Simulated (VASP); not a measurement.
# CO2 (I-42d) in VASP: single point with PBEsol

Aim: the single point of CO2 with PBEsol.

Everything below comes from runs of VASP 6.6.1. Logs are shortened: lines on timing, memory, paths and dates and some standing lists are left out, and cuts for length are marked.

## 1. The cell of the first run

Symmetry: I-42d, No. 122, tetragonal system. The conventional cell has a = 3.918 Å, b = 3.918 Å, c = 5.935 Å, α = 90.00°, β = 90.00°, γ = 90.00°. Within 1.9 Å of C (site symmetry -4) lie 4 O at 1.39 Å. O (site symmetry 2) has 2 C at 1.39 Å within 1.9 Å.

## 2. Single point, PBEsol

The input, POSCAR:

```
CO2
1.0
   -1.9590777082      1.9590777082      2.9676792105
    1.9590777082     -1.9590777082      2.9676792105
    1.9590777082      1.9590777082     -2.9676792105
C O
2 4
Direct
    0.7500000000      0.2500000000      0.5000000000
    0.0000000000      0.0000000000      0.0000000000
    0.7077078114      0.1250000000      0.0827078114
    0.0422921886      0.6250000000      0.9172921886
    0.3750000000      0.2922921886      0.4172921886
    0.8750000000      0.9577078114      0.5827078114
```

The input, INCAR.step1:

```
SYSTEM = CO2
PREC = Accurate
ENCUT = 520
EDIFF = 1E-6
ISMEAR = 0
SIGMA = 0.01
LREAL = .FALSE.
LASPH = .TRUE.
NELM = 100
ALGO = Normal
ISIF = 2
LWAVE = .FALSE.
LCHARG = .TRUE.
GGA = PS
NBANDS = 25
```

The input, KPOINTS.step1:

```
regular mesh
0
G
  8 8 8
  0 0 0
```

The input, INCAR.step2:

```
SYSTEM = CO2
PREC = Accurate
ENCUT = 520
EDIFF = 1E-6
ISMEAR = -5
SIGMA = 0.01
LREAL = .FALSE.
LASPH = .TRUE.
NELM = 100
ALGO = Normal
ISIF = 2
LWAVE = .FALSE.
LCHARG = .FALSE.
GGA = PS
LORBIT = 11
NBANDS = 25
NEDOS = 2001
ICHARG = 11
```

The input, KPOINTS.step2:

```
regular mesh
0
G
  12 12 12
  0 0 0
```

Potentials or basis: VASP PAW PBE potentials, release 64 (C, O).

Command:

```
> cat potpaw_PBE.64/C/POTCAR potpaw_PBE.64/O/POTCAR > POTCAR
> cp INCAR.step1 INCAR
> cp KPOINTS.step1 KPOINTS
> mpirun -np 1 vasp_std > vasp.out
> cp INCAR.step2 INCAR
> cp KPOINTS.step2 KPOINTS
> mpirun -np 1 vasp_std > vasp.out
```

OUTCAR:

```text
SYSTEM = CO2
   PREC = Accurate
   ENCUT = 520
   EDIFF = 1E-6
   ISMEAR = -5
   LREAL = .FALSE.
   LASPH = .TRUE.
   NELM = 100
   ISIF = 2
   GGA = PS
   LORBIT = 11
   ICHARG = 11

 ion  position               nearest neighbor table
   1  0.750  0.250  0.500-   4 1.39   3 1.39   5 1.39   6 1.39
   2  0.000  0.000  0.000-   5 1.39   4 1.39   3 1.39   6 1.39
   3  0.708  0.125  0.083-   1 1.39   2 1.39
   4  0.042  0.625  0.917-   1 1.39   2 1.39
   5  0.375  0.292  0.417-   2 1.39   1 1.39
   6  0.875  0.958  0.583-   1 1.39   2 1.39

  LATTYP: Found a body centered tetragonal cell.
 ALAT       =     3.9181554164
 C/A-ratio  =     1.5148348624

  Lattice vectors:

 A1 = (  -1.9590777082,   1.9590777082,   2.9676792105)
 A2 = (   1.9590777082,  -1.9590777082,   2.9676792105)
 A3 = (   1.9590777082,   1.9590777082,  -2.9676792105)

Analysis of symmetry for initial positions (statically):
=====================================================================
 Subroutine PRICEL returns:
 Original cell was already a primitive cell.

 Routine SETGRP: Setting up the symmetry group for a
 body centered tetragonal supercell.

 Subroutine GETGRP returns: Found  8 space group operations
 (whereof  4 operations were pure point group operations)
 out of a pool of 16 trial point group operations.

The static configuration has the point symmetry S_4 .
 The point group associated with its full space group is D_2d.

Analysis of symmetry for dynamics (positions and initial velocities):
=====================================================================
 Subroutine PRICEL returns:
 Original cell was already a primitive cell.

 Routine SETGRP: Setting up the symmetry group for a
 body centered tetragonal supercell.

 Subroutine GETGRP returns: Found  8 space group operations
 (whereof  4 operations were pure point group operations)
 out of a pool of 16 trial point group operations.

The dynamic configuration has the point symmetry S_4 .
 The point group associated with its full space group is D_2d.

 Subroutine INISYM returns: Found  8 space group operations
 (whereof  4 operations are pure point group operations),
 and found     1 'primitive' translations

----------------------------------------------------------------------------------------

                                     Primitive cell

  volume of cell :      45.5596

[... 111 lines left out ...]
   EMIN   =  10.00;   EMAX   =-10.00  energy-range for DOS
   EFERMI =   0.00;   METHOD = LEGACY
   ISMEAR =    -5;   SIGMA  =   0.01  broadening in eV -4-tet -1-fermi 0-gaus
   EFERMI_NEDOS =   21; number of points for ismear=-14 and -15
   IALGO  =     38    algorithm
   IMIX   =      4    mixing-type and parameters
     AMIX     =   0.40;   BMIX     =  1.00
     AMIX_MAG =   1.60;   BMIX_MAG =  1.00
  volume/ion in A,a.u.               =       7.59        51.24
  Fermi-wavevector in a.u.,A,eV,Ry     =   1.455229  2.749984 28.812949  2.117692
  Thomas-Fermi vector in A             =   2.572288
   LORBIT       =     11    0 simple, 1 ext, 2 COOP (PROOUT), +10 PAW based schemes
   GGA     = PS    functional components
   LHFCALC =     F    Hartree Fock is set to
   AEXX    =    0.0000 exact exchange contribution
   IVDW    =     0    specifies the selected vdW correction
   LEPSILON=     F    determine dielectric tensor
   LRPA    =     F    only Hartree local field effects (RPA)
 non-spin polarized calculation
 Fermi weights with tetrahedron method with Bloechl corrections
  energy-cutoff  :      520.00
  volume of cell :       45.56
 maximum number of plane-waves:      1247

 number of electron      31.9999977 magnetization

 Free energy of the ion-electron system (eV)
  ---------------------------------------------------
  ext. energy  EPLUGINS =         0.00000000
  ---------------------------------------------------
  free energy    TOTEN  =       -46.10737007 eV

  energy without entropy =      -46.10737007  energy(sigma->0) =      -46.10737007

 E-fermi :   2.4227     XC(G=0): -11.5170

 val. band max:        2.4168913077   @ k =   0.5000  -0.0000   0.0000
 cond. band min:       9.9921558070   @ k =   0.0000   0.0000   0.0000
 fundamental gap:      7.5752644993
 Fermi energy:         2.4226751079

 k-point     1 :       0.0000    0.0000    0.0000
  band No.  band energies     occupation
      1     -21.8255      2.00000
      2     -16.5824      2.00000
      3     -16.5824      2.00000
      4     -15.8726      2.00000
      5     -12.2765      2.00000
      6      -7.4559      2.00000
[... 661 lines left out ...]
     24      17.1004      0.00000
     25      17.4779      0.00000

 [... further k-points ...]

------------------------ aborting loop because EDIFF is reached ----------------------------------------

  FORCE on cell =-STRESS in cart. coord.  units (eV):
  Direction    XX          YY          ZZ          XY          YZ          ZX
  --------------------------------------------------------------------------------------
  -------------------------------------------------------------------------------------
  Total        0.5216174      0.5216174      0.4409744      0.0000000     -0.0000000      0.0000000
  in kB       18.3435085     18.3435085     15.5075668      0.0000000     -0.0000000      0.0000000
  external PRESSURE =      17.3981946 kB  Pullay stress =       0.0000000 kB

 VOLUME and BASIS-vectors are now :
 -----------------------------------------------------------------------------
  energy-cutoff  :      520.00
  volume of cell :       45.56
      direct lattice vectors                 reciprocal lattice vectors
    -1.959077708  1.959077708  2.967679211     0.000000000  0.255222137  0.168481822
     1.959077708 -1.959077708  2.967679211     0.255222137  0.000000000  0.168481822
     1.959077708  1.959077708 -2.967679211     0.255222137  0.255222137  0.000000000

 POSITION                                       TOTAL-FORCE (eV/Angst)
 -----------------------------------------------------------------------------------
     -0.00000      1.95908      1.48384        -0.000000     -0.000000      0.000000
      0.00000      0.00000      0.00000        -0.000000     -0.000000      0.000000
     -0.97954      1.30360      2.22576        -0.000000     -0.095928     -0.000000
      2.93862      0.65548     -0.74192        -0.000000      0.095928      0.000000
      0.65548      0.97954      0.74192         0.095928     -0.000000      0.000000
      1.30360      0.97954      3.70960        -0.095928     -0.000000     -0.000000
 -----------------------------------------------------------------------------------
    total drift:                                0.000002      0.000002      0.000003

  FREE ENERGIE OF THE ION-ELECTRON SYSTEM (eV)
  ---------------------------------------------------
  free  energy   TOTEN  =       -46.1073700718 eV

  energy  without entropy=      -46.1073700718  energy(sigma->0) =      -46.10737007

 total charge

# of ion       s       p       d       tot
------------------------------------------
    1        0.790   1.579   0.000   2.368
    2        0.790   1.579   0.000   2.368
    3        1.563   3.622   0.000   5.184
    4        1.563   3.622   0.000   5.184
    5        1.563   3.622   0.000   5.184
    6        1.563   3.622   0.000   5.184
--------------------------------------------------
tot          7.829  17.644   0.000  25.473
```

OSZICAR.step1:

```text
N       E                     dE             d eps       ncg     rms          rms(c)
DAV:   1     0.149052636220E+03    0.14905E+03   -0.18560E+04  2950   0.127E+03
DAV:   2    -0.413400316106E+02   -0.19039E+03   -0.18322E+03  3750   0.296E+02
DAV:   3    -0.488736626619E+02   -0.75336E+01   -0.74889E+01  3927   0.572E+01
DAV:   4    -0.489349318134E+02   -0.61269E-01   -0.61226E-01  3505   0.587E+00
DAV:   5    -0.489355185559E+02   -0.58674E-03   -0.58657E-03  3890   0.549E-01    0.126E+01
DAV:   6    -0.461863555135E+02    0.27492E+01   -0.54624E+00  3717   0.191E+01    0.518E+00
DAV:   7    -0.461361454550E+02    0.50210E-01   -0.64287E-01  3816   0.551E+00    0.285E+00
DAV:   8    -0.461110929536E+02    0.25053E-01   -0.67333E-02  3644   0.235E+00    0.512E-01
DAV:   9    -0.461073633627E+02    0.37296E-02   -0.14799E-02  3745   0.103E+00    0.184E-01
DAV:  10    -0.461074141724E+02   -0.50810E-04   -0.19141E-03  3884   0.320E-01    0.665E-02
DAV:  11    -0.461073724443E+02    0.41728E-04   -0.16968E-04  3625   0.102E-01    0.198E-02
DAV:  12    -0.461073773549E+02   -0.49106E-05   -0.18789E-05  3584   0.315E-02    0.513E-03
DAV:  13    -0.461073774929E+02   -0.13801E-06   -0.22937E-06  3287   0.114E-02
   1 F= -.46107377E+02 E0= -.46107377E+02  d E =-.184565E-60
```

Wall time 2.7 min (1 thread of Intel Xeon 8481C, shared host); peak memory 0.26 GiB.

What came out:

```yaml
Valence_electrons_inside_the_program's_atomic_spheres: C 2.37; O 5.18
```

Levels at points of the mesh, in eV from the valence-band top:
| k point | band 12 | band 13 | band 14 | band 15 | band 16 | band 17 | band 18 | band 19 | band 20 | band 21 |
| --- | --- | --- | --- | --- | --- | --- | --- | --- | --- | --- |
| (0.00, 0.00, 0.00) | -1.29 | -1.29 | -0.90 | -0.90 | -0.45 | 7.58 | 9.42 | 9.42 | 9.44 | 12.33 |
| (0.50, 0.00, 0.00) | -2.31 | -1.76 | -1.45 | -0.45 | 0.00 | 8.32 | 9.60 | 9.83 | 10.39 | 12.48 |
| (0.50, 0.50, 0.00) | -2.73 | -0.68 | -0.68 | -0.54 | -0.54 | 9.05 | 9.05 | 10.00 | 10.00 | 11.69 |
| (0.50, 0.50, 0.50) | -3.14 | -2.91 | -2.91 | -0.04 | -0.04 | 8.90 | 8.90 | 10.85 | 10.85 | 11.46 |

Caveat: the PAW data sets were made with another functional, which shifts forces and pressure a little.
